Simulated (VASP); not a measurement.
# Ge in VASP: relaxation of the atoms with PBEsol

Aim: the relaxation of the atoms of Ge with PBEsol.

Program: VASP 6.6.1. These are calculated values, not measurements. Logs are shortened: lines on timing, memory, paths and dates and some standing lists are left out, and cuts for length are marked.

## Step 1: The cell of the first run

The cell holds a slab with vacuum, 4 atoms: a = 4.013 Å, b = 5.676 Å, c = 18.007 Å, α = 90.00°, β = 90.00°, γ = 90.00°.

## Step 2: Relaxation of the atoms, PBEsol

Contents of INCAR:

```
SYSTEM = Ge
PREC = Accurate ; ENCUT = 450
EDIFF = 1E-7 ; ISMEAR = -1
SIGMA = 0.02 ; LREAL = .FALSE.
LASPH = .TRUE. ; NELM = 120
ALGO = Normal ; ISIF = 2
LWAVE = .FALSE. ; LCHARG = .FALSE.
LDIPOL = .TRUE. ; IDIPOL = 3
DIPOL = 0.5 0.5 0.500 ; GGA = PS
IBRION = 2 ; NSW = 60
EDIFFG = -0.01 ; GGA_COMPAT = .FALSE.
NELMIN = 4 ; NELMDL = -8
```

Contents of KPOINTS:

```
Automatic mesh
0
G
  7 5 1
  0 0 0
```

Contents of POSCAR:

```
Ge
1.0
    4.0132784970      0.0000000000      0.0000000000
    0.0000000000      5.6756328800      0.0000000000
    0.0000000000      0.0000000000     18.0066000000
Ge
4
Direct
    0.0000000000      0.3750000000      0.4442804514
    0.5000000000      0.1250000000      0.4442804514
    0.5000000000      0.8750000000      0.5557195486
    0.0000000000      0.6250000000      0.5557195486
```

Potentials or basis: VASP PAW PBE potentials, release 64 (Ge_d).

The run is started by

```console
cat potpaw_PBE.64/Ge_d/POTCAR > POTCAR
mpirun -np 1 vasp_std > vasp.out
```

OUTCAR:

```text
SYSTEM = Ge
   PREC = Accurate
   ENCUT = 450
   EDIFF = 1E-7
   ISMEAR = -1
   LREAL = .FALSE.
   LASPH = .TRUE.
   NELM = 120
   ISIF = 2
   GGA = PS
   IBRION = 2
   NSW = 60
   EDIFFG = -0.01
   NELMIN = 4
   NELMDL = -8

 ion  position               nearest neighbor table
   1  0.000  0.375  0.444-   4 2.46   2 2.46   2 2.46
   2  0.500  0.125  0.444-   3 2.46   1 2.46   1 2.46
   3  0.500  0.875  0.556-   2 2.46   4 2.46   4 2.46
   4  0.000  0.625  0.556-   1 2.46   3 2.46   3 2.46

  LATTYP: Found a simple orthorhombic cell.
 ALAT       =     4.0132784970
 B/A-ratio  =     1.4142135624
 C/A-ratio  =     4.4867556571

  Lattice vectors:

 A1 = (   4.0132784970,   0.0000000000,   0.0000000000)
 A2 = (   0.0000000000,   5.6756328800,   0.0000000000)
 A3 = (   0.0000000000,   0.0000000000,  18.0066000000)

Analysis of symmetry for initial positions (statically):
=====================================================================
 Subroutine PRICEL returns:
 Original cell was already a primitive cell.

 Routine SETGRP: Setting up the symmetry group for a
 simple orthorhombic supercell.

 Subroutine GETGRP returns: Found  8 space group operations
 (whereof  4 operations were pure point group operations)
 out of a pool of  8 trial point group operations.

The static configuration has the point symmetry C_2h.
 The point group associated with its full space group is D_2h.

Analysis of symmetry for dynamics (positions and initial velocities):
=====================================================================
 Subroutine PRICEL returns:
 Original cell was already a primitive cell.

 Routine SETGRP: Setting up the symmetry group for a
 simple orthorhombic supercell.

 Subroutine GETGRP returns: Found  8 space group operations
 (whereof  4 operations were pure point group operations)
 out of a pool of  8 trial point group operations.

The dynamic configuration has the point symmetry C_2h.
 The point group associated with its full space group is D_2h.

 Subroutine INISYM returns: Found  8 space group operations
 (whereof  4 operations are pure point group operations),
 and found     1 'primitive' translations

----------------------------------------------------------------------------------------

                                     Primitive cell

  volume of cell :     410.1525

  direct lattice vectors                    reciprocal lattice vectors
     4.013278497  0.000000000  0.000000000     0.249172840  0.000000000  0.000000000
     0.000000000  5.675632880  0.000000000     0.000000000  0.176191805  0.000000000
     0.000000000  0.000000000 18.006600000     0.000000000  0.000000000  0.055535193

  length of vectors
     4.013278497  5.675632880 18.006600000     0.249172840  0.176191805  0.055535193

  position of ions in fractional coordinates (direct lattice)
     0.000000000  0.375000000  0.444280451
     0.500000000  0.125000000  0.444280451
     0.500000000  0.875000000  0.555719549
     0.000000000  0.625000000  0.555719549

  ion indices of the primitive-cell ions
   primitive index   ion index
                 1           1
                 2           2
                 3           3
                 4           4

----------------------------------------------------------------------------------------

 KPOINTS: Automatic mesh

Automatic generation of k-mesh.
 Grid dimensions read from file:
 generate k-points for:    7    5    1

 Generating k-lattice:

  Cartesian coordinates                     Fractional coordinates (reciprocal lattice)
     0.035596120  0.000000000  0.000000000     0.142857143  0.000000000  0.000000000
     0.000000000  0.035238361  0.000000000     0.000000000  0.200000000  0.000000000
     0.000000000  0.000000000  0.055535193     0.000000000  0.000000000  1.000000000

  Length of vectors
     0.035596120  0.035238361  0.055535193

  Shift w.r.t. Gamma in fractional coordinates (k-lattice)
     0.000000000  0.000000000  0.000000000

 Subroutine IBZKPT returns following result:
 ===========================================

 Found     12 irreducible k-points:

 Following reciprocal coordinates:
            Coordinates               Weight
  0.000000  0.000000  0.000000      1.000000
  0.142857  0.000000  0.000000      2.000000
  0.285714  0.000000  0.000000      2.000000
  0.428571  0.000000  0.000000      2.000000
  0.000000  0.200000  0.000000      2.000000
  0.142857  0.200000  0.000000      4.000000
  0.285714  0.200000  0.000000      4.000000
  0.428571  0.200000  0.000000      4.000000
  0.000000  0.400000  0.000000      2.000000
  0.142857  0.400000  0.000000      4.000000
  0.285714  0.400000  0.000000      4.000000
  0.428571  0.400000  0.000000      4.000000
   k-points           NKPTS =     12   k-points in BZ     NKDIM =     12   number of bands    NBANDS=     33
   number of dos      NEDOS =    301   number of ions     NIONS =      4
   total plane-waves  NPLWV = 141120
   dimension x,y,z NGX =    28 NGY =   40 NGZ =  126
   dimension x,y,z NGXF=    56 NGYF=   80 NGZF=  252
   ions per type =               4
   NGX,Y,Z   is equivalent  to a cutoff of  11.60, 11.72, 11.63 a.u.
   NGXF,Y,Z  is equivalent  to a cutoff of  23.20, 23.43, 23.27 a.u.
 SYSTEM =  Ge
   PREC   = accura    normal or accurate (medium, high low for compatibility)
   ISTART =      0    job   : 0-new  1-cont  2-samecut
   ICHARG =      2    charge: 1-file 2-atom 10-const
   ISPIN  =      1    spin polarized calculation?
   LNONCOLLINEAR =      F non collinear calculations
   LSORBIT =      F    spin-orbit coupling
   LASPH  =      T    aspherical Exc in radial PAW
   ENCUT  =  450.0 eV  33.07 Ry    5.75 a.u.   6.94  9.82 31.15*2*pi/ulx,y,z
   NELM   =    120;   NELMIN=  4; NELMDL= -8     # of ELM steps
   EDIFF  = 0.1E-06   stopping-criterion for ELM
   LREAL  =      F    real-space projection
   EDIFFG = -.1E-01   stopping-criterion for IOM
   NSW    =     60    number of steps for IOM
   IBRION =      2    ionic relax: 0-MD 1-quasi-New 2-CG
   NFREE  =      1    steps in history (QN), initial steepest desc. (CG)
   ISIF   =      2    stress and relaxation
   ISYM   =      2    0-nonsym 1-usesym 2-fastsym
   POTIM  = 0.5000    time-step for ionic-motion
   TEBEG  =    0.0;   TEEND  =   0.0 temperature during run
   PSTRESS=    0.0 pullay stress
   NELECT =      56.0000    total number of electrons
   NUPDOWN=      -1.0000    fix difference up-down
   EMIN   =  10.00;   EMAX   =-10.00  energy-range for DOS
   EFERMI =   0.00;   METHOD = LEGACY
   ISMEAR =    -1;   SIGMA  =   0.02  broadening in eV -4-tet -1-fermi 0-gaus
   EFERMI_NEDOS =   21; number of points for ismear=-14 and -15
   IALGO  =     38    algorithm
   IMIX   =      4    mixing-type and parameters
     AMIX     =   0.40;   BMIX     =  1.00
     AMIX_MAG =   1.60;   BMIX_MAG =  1.00
  volume/ion in A,a.u.               =     102.54       691.96
  Fermi-wavevector in a.u.,A,eV,Ry     =   0.842990  1.593020  9.668736  0.710632
  Thomas-Fermi vector in A             =   1.957785
   LORBIT       =      0    0 simple, 1 ext, 2 COOP (PROOUT), +10 PAW based schemes
   GGA     = PS    functional components
   LHFCALC =     F    Hartree Fock is set to
   AEXX    =    0.0000 exact exchange contribution
   IVDW    =     0    specifies the selected vdW correction
   LEPSILON=     F    determine dielectric tensor
   LRPA    =     F    only Hartree local field effects (RPA)
 conjugate gradient relaxation of ions
 non-spin polarized calculation
  energy-cutoff  :      450.00
  volume of cell :      410.15
 maximum number of plane-waves:      8917
 NGX is ok and might be reduce to    28

 dipolmoment           0.000000      0.000000      0.000000 electrons x Angstroem

--------------------------------------- Ionic step        1  -------------------------------------------

 number of electron      55.9999873 magnetization

 Free energy of the ion-electron system (eV)
  ---------------------------------------------------
  ext. energy  EPLUGINS =         0.00000000
  ---------------------------------------------------
  free energy    TOTEN  =       -16.80014597 eV

  energy without entropy =      -16.79954372  energy(sigma->0) =      -16.79984484

------------------------ aborting loop because EDIFF is reached ----------------------------------------

  FORCE on cell =-STRESS in cart. coord.  units (eV):
  Direction    XX          YY          ZZ          XY          YZ          ZX
  --------------------------------------------------------------------------------------
  -------------------------------------------------------------------------------------
  Total       -0.0870974     -1.2833518     -1.5975694      0.0000000      0.0000000      0.0000000
  in kB       -0.3402285     -5.0131535     -6.2405809      0.0000000      0.0000000      0.0000000
  external PRESSURE =      -3.8646543 kB  Pullay stress =       0.0000000 kB
[... 213 lines left out ...]
  energy  without entropy=      -16.8420289732  energy(sigma->0) =      -16.84204997

--------------------------------------- Ionic step        7  -------------------------------------------

 number of electron      55.9999956 magnetization

 dipolmoment           0.000000      0.000000     -0.000000 electrons x Angstroem

 Free energy of the ion-electron system (eV)
  ---------------------------------------------------
  ext. energy  EPLUGINS =         0.00000000
  ---------------------------------------------------
  free energy    TOTEN  =       -16.84215762 eV

  energy without entropy =      -16.84211550  energy(sigma->0) =      -16.84213656

 E-fermi :  -2.6194     XC(G=0):  -3.0461

 val. band max:       -2.7499008024   @ k =   0.0000   0.0000   0.0000
 cond. band min:      -2.4839859441   @ k =   0.4286   0.0000   0.0000
 fundamental gap:      0.2659148583
 Fermi energy:        -2.6194437438

 k-point     1 :       0.0000    0.0000    0.0000
  band No.  band energies     occupation
      1     -26.9394      2.00000
      2     -26.8853      2.00000
      3     -26.8767      2.00000
      4     -26.8731      2.00000
      5     -26.8715      2.00000
      6     -26.8213      2.00000
[... 421 lines left out ...]
     32       1.1321      0.00000
     33       2.4080      0.00000

------------------------ aborting loop because EDIFF is reached ----------------------------------------

 vacuum level on the upper side and lower side of the slab       (xc-potential included)        -0.009        -0.009

  FORCE on cell =-STRESS in cart. coord.  units (eV):
  Direction    XX          YY          ZZ          XY          YZ          ZX
  --------------------------------------------------------------------------------------
  -------------------------------------------------------------------------------------
  Total        0.6430221      0.1096052     -0.2139597      0.0000000      0.0000000      0.0000000
  in kB        2.5118353      0.4281506     -0.8357901      0.0000000      0.0000000      0.0000000
  external PRESSURE =       0.7013986 kB  Pullay stress =       0.0000000 kB

 VOLUME and BASIS-vectors are now :
 -----------------------------------------------------------------------------
  energy-cutoff  :      450.00
  volume of cell :      410.15
      direct lattice vectors                 reciprocal lattice vectors
     4.013278497  0.000000000  0.000000000     0.249172840  0.000000000  0.000000000
     0.000000000  5.675632880  0.000000000     0.000000000  0.176191805  0.000000000
     0.000000000  0.000000000 18.006600000     0.000000000  0.000000000  0.055535193
[... 10 lines left out ...]
  FREE ENERGIE OF THE ION-ELECTRON SYSTEM (eV)
  ---------------------------------------------------
  free  energy   TOTEN  =       -16.8421576239 eV

  energy  without entropy=      -16.8421154972  energy(sigma->0) =      -16.84213656

 reached required accuracy - stopping structural energy minimisation

 vacuum level on the upper side and lower side of the slab         1.949         1.949
```

Wall time 13 min (1 thread of Intel Xeon 8259CL, shared host); peak memory 0.43 GiB.

Results:

| Item | Value |
| --- | --- |
| Free energy | -16.8422 eV |
| Energy gained by relaxing | 10.5 meV/atom |
| Ionic steps | 7 |
| Largest force after relaxing | 0.005 eV/Å |
| Band gap on the k mesh | 0.27 eV (least direct gap 0.56 eV) |

Forces on the atoms (eV/Å):
```
Ge   0.000  0.004  0.004
Ge   0.000 -0.004  0.004
Ge   0.000  0.004 -0.004
Ge   0.000 -0.004 -0.004
```

Step by step:
```tsv
step	energy change (eV)	largest force (eV/Å)	pressure (GPa)
1	0.0000	0.3482	-0.39
2	-0.0200	0.2482	-0.28
3	-0.0350	0.1891	-0.06
4	-0.0413	0.0549	0.02
5	-0.0419	0.0207	0.05
6	-0.0419	0.0228	0.06
7	-0.0420	0.0054	0.07
```

Final structure:
```
Ge
1.0
     4.01328    0.00000    0.00000
     0.00000    5.67563    0.00000
     0.00000    0.00000   18.00660
Ge
4
Direct
  0.00000 0.37163 0.44744
  0.50000 0.12837 0.44744
  0.50000 0.87163 0.55256
  0.00000 0.62837 0.55256
```

Caveat: the PAW data sets were made with another functional, which shifts forces and pressure a little.
